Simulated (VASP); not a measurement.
# BH11C20 in VASP: further runs

Runs on BH11C20. Level: PBE. Tasks: single point.

Program: VASP 6.6.1. These are calculated values, not measurements. Logs are shortened: lines on timing, memory, paths and dates and some standing lists are left out, and cuts for length are marked.

### 1 The cell of the first run

The cell holds a slab with vacuum, 32 atoms: a = 5.049 Å, b = 5.049 Å, c = 15.165 Å, α = 90.00°, β = 90.00°, γ = 90.00°.

### 2 Single point, PBE

INCAR reads:

```
SYSTEM = BH11C20
PREC = Accurate
ENCUT = 520
EDIFF = 1E-6
ISMEAR = 0
SIGMA = 0.02
LREAL = Auto
LASPH = .True.
NELM = 80
ALGO = Normal
ISIF = 2
LWAVE = .False.
LCHARG = .False.
GGA = PE
NBANDS = 69
```

KPOINTS reads:

```
Automatic mesh
0
Gamma
  3 3 1
  0 0 0
```

POSCAR reads:

```
BH11C20
1.0
    5.0487420000      0.0000000000      0.0000000000
    0.0000000000      5.0487420000      0.0000000000
    0.0000000000      0.0000000000     15.1647000000
H C B
11 20 1
Direct
    0.4277869616      0.0000000000      0.0659426167
    0.0722132365      0.0000000000      0.0659426167
    0.9277869616      0.0000000000      0.0659426167
    0.5722132365      0.0000000000      0.0659426167
    0.4277869616      0.5000000000      0.0659426167
    0.0722132365      0.5000000000      0.0659426167
    0.9277869616      0.5000000000      0.0659426167
    0.5722132365      0.5000000000      0.0659426167
    0.7494962111      0.5044500194      0.4074168299
    0.9562859421      0.9705932686      0.4805338055
    0.5450131934      0.9640629289      0.4805015595
    0.2500000990      0.0000000000      0.1077963956
    0.7500000990      0.0000000000      0.1077963956
    0.2500000990      0.5000000000      0.1077963956
    0.7500000990      0.5000000000      0.1077963956
    0.2500000990      0.2500000990      0.1666501810
    0.7500000990      0.2500000990      0.1666501810
    0.2500000990      0.7500000990      0.1666501810
    0.7500000990      0.7500000990      0.1666501810
   -0.0043622748      0.2501345880      0.2206817148
    0.5043642555      0.2501157714      0.2206796046
    0.0000372370      0.7502532314      0.2312225102
    0.4999653379      0.7501953952      0.2312139376
   -0.0023267182      0.0169063898      0.2867184316
    0.5023063171      0.0168792543      0.2867240367
   -0.0019044348      0.4826574620      0.2867024076
    0.5019454351      0.4826168578      0.2866710189
    0.2500109928      0.1131353117      0.3300975951
    0.7498774942      0.0824256815      0.3430445706
    0.2500309978      0.3886116581      0.3315285499
    0.7500444665      0.4151083577      0.3411466102
    0.7502908645      0.9962897688      0.4417836818
```

Potentials or basis: VASP PAW PBE potentials, release 64 (H, C, B).

The run is started by

```console
$ cat potpaw_PBE.64/H/POTCAR potpaw_PBE.64/C/POTCAR potpaw_PBE.64/B/POTCAR > POTCAR
$ mpirun -np 1 vasp_std > vasp.out
```

OUTCAR:

```text
SYSTEM = BH11C20
   PREC = Accurate
   ENCUT = 520
   EDIFF = 1E-6
   ISMEAR = 0
   LREAL = Auto
   LASPH = .True.
   NELM = 80
   ISIF = 2
   GGA = PE

 ion  position               nearest neighbor table
   1  0.428  0.000  0.066-   4 0.73  12 1.10
   2  0.072  0.000  0.066-   3 0.73  12 1.10
   3  0.928  0.000  0.066-   2 0.73  13 1.10
   4  0.572  0.000  0.066-   1 0.73  13 1.10
   5  0.428  0.500  0.066-   8 0.73  14 1.10
   6  0.072  0.500  0.066-   7 0.73  14 1.10
   7  0.928  0.500  0.066-   6 0.73  15 1.10
   8  0.572  0.500  0.066-   5 0.73  15 1.10
   9  0.749  0.504  0.407-  31 1.10
  10  0.956  0.971  0.481-  32 1.20
  11  0.545  0.964  0.481-  32 1.20
  12  0.250  0.000  0.108-   2 1.10   1 1.10  18 1.55  16 1.55
  13  0.750  0.000  0.108-   4 1.10   3 1.10  19 1.55  17 1.55
  14  0.250  0.500  0.108-   6 1.10   5 1.10  16 1.55  18 1.55
  15  0.750  0.500  0.108-   8 1.10   7 1.10  17 1.55  19 1.55
  16  0.250  0.250  0.167-  21 1.52  20 1.52  14 1.55  12 1.55
  17  0.750  0.250  0.167-  21 1.49  20 1.49  15 1.55  13 1.55
[... 8 lines left out ...]
  26  0.998  0.483  0.287-  30 1.52  31 1.54  20 1.54  22 1.59
  27  0.502  0.483  0.287-  30 1.52  31 1.54  21 1.54  23 1.59
  28  0.250  0.113  0.330-  30 1.39  25 1.51  24 1.51
  29  0.750  0.082  0.343-  25 1.55  24 1.55  32 1.56  31 1.68
  30  0.250  0.389  0.332-  28 1.39  26 1.52  27 1.52
  31  0.750  0.415  0.341-   9 1.10  26 1.54  27 1.54  29 1.68
  32  0.750  0.996  0.442-  10 1.20  11 1.20  29 1.56

  LATTYP: Found a simple tetragonal cell.
 ALAT       =     5.0487420000
 C/A-ratio  =     3.0036591293

  Lattice vectors:

 A1 = (   5.0487420000,   0.0000000000,   0.0000000000)
 A2 = (   0.0000000000,   5.0487420000,   0.0000000000)
 A3 = (   0.0000000000,   0.0000000000,  15.1647000000)

Analysis of symmetry for initial positions (statically):
=====================================================================
 Subroutine PRICEL returns:
 Original cell was already a primitive cell.

 Routine SETGRP: Setting up the symmetry group for a
 simple tetragonal supercell.

 Subroutine GETGRP returns: Found  1 space group operations
 (whereof  1 operations were pure point group operations)
 out of a pool of 16 trial point group operations.

The static configuration has the point symmetry C_1 .

Analysis of symmetry for dynamics (positions and initial velocities):
=====================================================================
 Subroutine PRICEL returns:
 Original cell was already a primitive cell.

 Routine SETGRP: Setting up the symmetry group for a
 simple tetragonal supercell.

 Subroutine GETGRP returns: Found  1 space group operations
 (whereof  1 operations were pure point group operations)
 out of a pool of 16 trial point group operations.

The dynamic configuration has the point symmetry C_1 .

 Subroutine INISYM returns: Found  1 space group operations
 (whereof  1 operations are pure point group operations),
 and found     1 'primitive' translations

----------------------------------------------------------------------------------------

                                     Primitive cell

  volume of cell :     386.5451

  direct lattice vectors                    reciprocal lattice vectors
     5.048742000  0.000000000  0.000000000     0.198069143  0.000000000  0.000000000
     0.000000000  5.048742000  0.000000000     0.000000000  0.198069143  0.000000000
     0.000000000  0.000000000 15.164700000     0.000000000  0.000000000  0.065942617

  length of vectors
     5.048742000  5.048742000 15.164700000     0.198069143  0.198069143  0.065942617

  position of ions in fractional coordinates (direct lattice)
     0.427786962  0.000000000  0.065942617
     0.072213236  0.000000000  0.065942617
     0.927786962  0.000000000  0.065942617
     0.572213236  0.000000000  0.065942617
     0.427786962  0.500000000  0.065942617
     0.072213236  0.500000000  0.065942617
[... 24 lines left out ...]
     0.750044467  0.415108358  0.341146610
     0.750290865  0.996289769  0.441783682

[... 50 lines left out ...]
  ext. energy  EPLUGINS =         0.00000000
  ---------------------------------------------------
  free energy    TOTEN  =      -209.23825702 eV

  energy without entropy =     -209.23825702  energy(sigma->0) =     -209.23825702

 E-fermi :   1.2476     XC(G=0):  -6.0773

 val. band max:        1.1221192055   @ k =   0.0000   0.3333   0.0000
 cond. band min:       2.1441215068   @ k =   0.0000   0.3333   0.0000
 fundamental gap:      1.0220023013
 Fermi energy:         1.2476416898

 k-point     1 :       0.0000    0.0000    0.0000
  band No.  band energies     occupation
      1     -20.1171      2.00000
      2     -17.9085      2.00000
      3     -15.8935      2.00000
      4     -15.5549      2.00000
      5     -15.4018      2.00000
      6     -15.3795      2.00000
[... 51 lines left out ...]
     58       6.1592      0.00000
     59       6.7960      0.00000

 k-point     2 :       0.3333    0.0000    0.0000
  band No.  band energies     occupation
      1     -19.6128      2.00000
      2     -18.1117      2.00000
      3     -17.3846      2.00000
      4     -15.9327      2.00000
      5     -14.9304      2.00000
      6     -14.8768      2.00000
[... 51 lines left out ...]
     58       6.7491      0.00000
     59       6.9001      0.00000

 k-point     3 :       0.0000    0.3333    0.0000
  band No.  band energies     occupation
      1     -19.7762      2.00000
      2     -17.9487      2.00000
      3     -17.1297      2.00000
      4     -15.5795      2.00000
      5     -15.4635      2.00000
      6     -15.1424      2.00000
[... 51 lines left out ...]
     58       6.8672      0.00000
     59       7.0627      0.00000

 k-point     4 :       0.3333    0.3333    0.0000
  band No.  band energies     occupation
      1     -19.2771      2.00000
      2     -17.7876      2.00000
      3     -17.4147      2.00000
      4     -16.6271      2.00000
      5     -15.9501      2.00000
      6     -15.1904      2.00000
[... 51 lines left out ...]
     58       6.8828      0.00000
     59       7.0483      0.00000

 k-point     5 :      -0.3333    0.3333    0.0000
  band No.  band energies     occupation
      1     -19.2771      2.00000
      2     -17.7875      2.00000
      3     -17.4148      2.00000
      4     -16.6271      2.00000
      5     -15.9501      2.00000
      6     -15.1905      2.00000
[... 51 lines left out ...]
     58       6.8769      0.00000
     59       7.0483      0.00000
 [bands above 59 left out]

------------------------ aborting loop because EDIFF is reached ----------------------------------------

  FORCE on cell =-STRESS in cart. coord.  units (eV):
  Direction    XX          YY          ZZ          XY          YZ          ZX
  --------------------------------------------------------------------------------------
  -------------------------------------------------------------------------------------
  Total       76.2155771     -7.1751799     -4.2347326      0.0013247     -0.0152652      0.0158715
  in kB      315.9032876    -29.7401528    -17.5523956      0.0054909     -0.0632722      0.0657853
  external PRESSURE =      89.5369131 kB  Pullay stress =       0.0000000 kB

 VOLUME and BASIS-vectors are now :
 -----------------------------------------------------------------------------
  energy-cutoff  :      520.00
  volume of cell :      386.55
      direct lattice vectors                 reciprocal lattice vectors
     5.048742000  0.000000000  0.000000000     0.198069143  0.000000000  0.000000000
     0.000000000  5.048742000  0.000000000     0.000000000  0.198069143  0.000000000
     0.000000000  0.000000000 15.164700000     0.000000000  0.000000000  0.065942617

 POSITION                                       TOTAL-FORCE (eV/Angst)
 -----------------------------------------------------------------------------------
      2.15979      0.00000      1.00000        -8.844763     -0.044539      0.061594
      0.36459      0.00000      1.00000         8.844797     -0.044853      0.061531
      4.68416      0.00000      1.00000        -8.861079     -0.064276      0.050175
      2.88896      0.00000      1.00000         8.861258     -0.064091      0.050457
      2.15979      2.52437      1.00000        -8.846017      0.047915      0.057275
      0.36459      2.52437      1.00000         8.846476      0.047802      0.056903
[... 24 lines left out ...]
      3.78678      2.09578      5.17339        -0.016795     -0.017482      0.027641
      3.78802      5.03001      6.69952        -0.008197      0.005327      0.004609
 -----------------------------------------------------------------------------------
    total drift:                               -0.001716     -0.000989     -0.029027

  FREE ENERGIE OF THE ION-ELECTRON SYSTEM (eV)
  ---------------------------------------------------
  free  energy   TOTEN  =      -209.2382570180 eV

  energy  without entropy=     -209.2382570180  energy(sigma->0) =     -209.23825702
```

Wall time 2.9 min (1 thread of Intel Xeon 6975P-C (Granite Rapids), shared host); peak memory 0.48 GiB.

What came out:

| Quantity | Value |
| --- | --- |
| Free energy | -209.2383 eV |
| Largest force | 8.862 eV/Å |
| Band gap on the k mesh | 1.02 eV |

Forces on the atoms (eV/Å):
```
H   -8.845 -0.045  0.062
H    8.845 -0.045  0.062
H   -8.861 -0.064  0.050
H    8.861 -0.064  0.050
H   -8.846  0.048  0.057
H    8.846  0.048  0.057
H   -8.856  0.061  0.051
H    8.856  0.061  0.051
H    0.010  0.000  0.011
H   -0.001 -0.004  0.007
H    0.009  0.003 -0.006
C    0.000 -0.113  1.039
C    0.001 -0.180  0.921
C   -0.002  0.125  1.023
C    0.001  0.183  0.934
C    0.001  0.044 -2.650
C    0.000 -0.045 -3.654
C    0.001 -0.015  0.913
C    0.000  0.005  0.913
C    0.008  0.007 -0.002
C   -0.011  0.002 -0.008
C    0.002 -0.010  0.010
C   -0.003 -0.003  0.010
C   -0.003 -0.028  0.006
C    0.005 -0.031 -0.004
C    0.007  0.030 -0.012
C   -0.007  0.029 -0.009
C   -0.003 -0.043  0.029
C    0.008  0.010  0.023
C    0.002  0.047  0.034
C   -0.017 -0.017  0.028
B   -0.008  0.005  0.005
```

Caveat: there is no dipole correction, which matters where the two faces differ.

### 3 Single point, PBE

INCAR reads:

```
SYSTEM = BH11C20
  ALGO = Normal
  EDIFF = 1E-6
  ENCUT = 520
  GGA = PE
  ISIF = 2
  ISMEAR = 0
  LASPH = .True.
  LCHARG = .False.
  LREAL = Auto
  LWAVE = .False.
  NBANDS = 69
  NELM = 80
  PREC = Accurate
  SIGMA = 0.02
```

KPOINTS reads:

```
k-points
0
Gamma
  3 3 1
  0 0 0
```

POSCAR reads:

```
BH11C20
1.0
    5.0487420000      0.0000000000      0.0000000000
    0.0000000000      5.0487420000      0.0000000000
    0.0000000000      0.0000000000     15.1647000000
H C B
11 20 1
Direct
    0.4277867635      0.0000000000      0.0659426167
    0.0722132365      0.0000000000      0.0659426167
    0.9277867635      0.0000000000      0.0659426167
    0.5722132365      0.0000000000      0.0659426167
    0.4277867635      0.5000000000      0.0659426167
    0.0722132365      0.5000000000      0.0659426167
    0.9277867635      0.5000000000      0.0659426167
    0.5722132365      0.5000000000      0.0659426167
    0.9631805309      0.6724102757      0.4558947424
    0.9649936558      0.8348150886      0.4531261416
    0.5630158958      0.7500484279      0.4657275119
    0.2500000990      0.0000000000      0.1077963956
    0.7500000990      0.0000000000      0.1077963956
    0.2500000990      0.5000000000      0.1077963956
    0.7500000990      0.5000000000      0.1077963956
    0.2500000990      0.2500000990      0.1666501810
    0.7500000990      0.2500000990      0.1666501810
    0.2500000990      0.7500000990      0.1666501810
    0.7500000990      0.7500000990      0.1666501810
   -0.0086962257      0.2500385244      0.2225218435
    0.5087851588      0.2500185195      0.2226020297
    0.0051585128      0.7500117851      0.2289458413
    0.4946238093      0.7499856400      0.2289343673
   -0.0040671518      0.0118005634      0.2869369655
    0.5035925781      0.0119225740      0.2871476521
   -0.0040208036      0.4883808679      0.2869388118
    0.5037114196      0.4881847795      0.2871372991
    0.2496818019      0.1121839856      0.3315363970
    0.7506071810      0.0086360127      0.3435865530
    0.2497362709      0.3879213871      0.3315025685
    0.7507903949      0.4917379418      0.3435885313
    0.7299228204      0.7498539240      0.4089871873
```

Potentials or basis: VASP PAW PBE potentials, release 64 (H, C, B).

The run is started by

```console
$ cat potpaw_PBE.64/H/POTCAR potpaw_PBE.64/C/POTCAR potpaw_PBE.64/B/POTCAR > POTCAR
$ mpirun -np 1 vasp_std > vasp.out
```

Wall time 2.8 min (1 thread of Intel Xeon 6975P-C (Granite Rapids), shared host); peak memory 0.48 GiB.

Results (log left out):

| Quantity | Value |
| --- | --- |
| Free energy | -207.2858 eV |
| Largest force | 8.839 eV/Å |
| Band gap on the k mesh | 1.03 eV |

Forces in eV/Å, atoms in the order of the input:
```
H   -8.836 -0.016  0.051
H    8.836 -0.014  0.050
H   -8.838 -0.055  0.050
H    8.838 -0.060  0.047
H   -8.836  0.016  0.051
H    8.836  0.014  0.050
H   -8.838  0.055  0.050
H    8.838  0.060  0.046
H    0.064  0.079  0.007
H    0.074 -0.093  0.014
H    0.017  0.007  0.043
C    0.003  0.019  1.039
C   -0.006 -0.172  0.933
C    0.002 -0.019  1.037
C   -0.006  0.172  0.932
C    0.000  0.003 -1.607
C    0.000  0.004 -3.197
C    0.000 -0.001 -0.119
C   -0.011  0.001  0.516
C   -0.031 -0.001 -0.029
C    0.018 -0.002 -0.001
C   -0.023  0.009  0.006
C    0.036  0.009  0.042
C   -0.007 -0.045 -0.049
C    0.030 -0.041 -0.011
C    0.001  0.039 -0.043
C    0.025  0.038 -0.004
C    0.036 -0.069  0.057
C   -0.046  0.098 -0.040
C    0.036  0.062  0.040
C   -0.041 -0.099 -0.036
B   -0.169  0.004  0.075
```

Levels at points of the mesh, in eV from the valence-band top:
```
           k point  band 43  band 44  band 45  band 46  band 47  band 48  band 49  band 50  band 51  band 52
(0.00, 0.00, 0.00)    -2.17    -1.42    -1.06    -0.48    -0.02     1.10     2.14     2.62     2.91     3.94
```

Caveat: there is no dipole correction, which matters where the two faces differ.

### 4 Single point, PBE

INCAR reads:

```
PREC     = Accurate       # precision mode
ENCUT    = 520            # plane-wave cutoff, eV
EDIFF    = 1E-6           # SCF threshold, eV
ISMEAR   = 0              # smearing method
SIGMA    = 0.02           # smearing width, eV
LREAL    = Auto         
LASPH    = T              # aspherical terms in the spheres
NELM     = 80             # most SCF steps
ALGO     = Normal         # electronic algorithm
ISIF     = 2              # what is computed and relaxed
LWAVE    = F              # write WAVECAR
LCHARG   = T              # write CHGCAR
GGA      = PE             # functional
LELF     = T              # ELF
LVHAR    = T            
NBANDS   = 69             # bands
```

KPOINTS reads:

```
regular mesh
0
Gamma
  3 3 1
```

POSCAR reads:

```
BH11C20
1.0
    5.0487420000      0.0000000000      0.0000000000
    0.0000000000      5.0487420000      0.0000000000
    0.0000000000      0.0000000000     15.1647000000
H C B
11 20 1
Direct
    0.4277869616      0.0000000000      0.0659426167
    0.0722132365      0.0000000000      0.0659426167
    0.9277869616      0.0000000000      0.0659426167
    0.5722132365      0.0000000000      0.0659426167
    0.4277869616      0.5000000000      0.0659426167
    0.0722132365      0.5000000000      0.0659426167
    0.9277869616      0.5000000000      0.0659426167
    0.5722132365      0.5000000000      0.0659426167
    0.7494962111      0.5044500194      0.4074168299
    0.9562859421      0.9705932686      0.4805338055
    0.5450131934      0.9640629289      0.4805015595
    0.2500000990      0.0000000000      0.1077963956
    0.7500000990      0.0000000000      0.1077963956
    0.2500000990      0.5000000000      0.1077963956
    0.7500000990      0.5000000000      0.1077963956
    0.2500000990      0.2500000990      0.1666501810
    0.7500000990      0.2500000990      0.1666501810
    0.2500000990      0.7500000990      0.1666501810
    0.7500000990      0.7500000990      0.1666501810
   -0.0043622748      0.2501345880      0.2206817148
    0.5043642555      0.2501157714      0.2206796046
    0.0000372370      0.7502532314      0.2312225102
    0.4999653379      0.7501953952      0.2312139376
   -0.0023267182      0.0169063898      0.2867184316
    0.5023063171      0.0168792543      0.2867240367
   -0.0019044348      0.4826574620      0.2867024076
    0.5019454351      0.4826168578      0.2866710189
    0.2500109928      0.1131353117      0.3300975951
    0.7498774942      0.0824256815      0.3430445706
    0.2500309978      0.3886116581      0.3315285499
    0.7500444665      0.4151083577      0.3411466102
    0.7502908645      0.9962897688      0.4417836818
```

The run is started by

```console
$ cat potpaw_PBE.64/H/POTCAR potpaw_PBE.64/C/POTCAR potpaw_PBE.64/B/POTCAR > POTCAR
$ mpirun -np 1 vasp_std > vasp.out
```

Wall time 3 min (1 thread of Intel Xeon 6975P-C (Granite Rapids), shared host); peak memory 0.47 GiB.

Results (log left out):

```yaml
Free_energy: -209.2383 eV
Largest_force: 8.862 eV/Å
Band_gap_on_the_k_mesh: 1.02 eV
```

Forces on the atoms (eV/Å):
```
H   -8.845 -0.045  0.062
H    8.845 -0.045  0.062
H   -8.861 -0.064  0.050
H    8.861 -0.064  0.050
H   -8.846  0.048  0.057
H    8.846  0.048  0.057
H   -8.856  0.061  0.051
H    8.856  0.061  0.051
H    0.010  0.000  0.011
H   -0.001 -0.004  0.007
H    0.009  0.003 -0.006
C    0.000 -0.113  1.039
C    0.001 -0.180  0.921
C   -0.002  0.125  1.023
C    0.001  0.183  0.934
C    0.001  0.044 -2.650
C    0.000 -0.045 -3.654
C    0.001 -0.015  0.913
C    0.000  0.005  0.913
C    0.008  0.007 -0.002
C   -0.011  0.002 -0.008
C    0.002 -0.010  0.010
C   -0.003 -0.003  0.010
C   -0.003 -0.028  0.006
C    0.005 -0.031 -0.004
C    0.007  0.030 -0.012
C   -0.007  0.029 -0.009
C   -0.003 -0.043  0.029
C    0.008  0.010  0.023
C    0.002  0.047  0.034
C   -0.017 -0.017  0.028
B   -0.008  0.005  0.005
```

Levels at points of the mesh, in eV from the valence-band top:
```csv
k point,band 44,band 45,band 46,band 47,band 48,band 49,band 50,band 51
"(0.00, 0.00, 0.00)",-2.46,-1.25,-0.54,-0.06,1.26,1.64,2.24,3.55
```

Caveat: there is no dipole correction, which matters where the two faces differ.
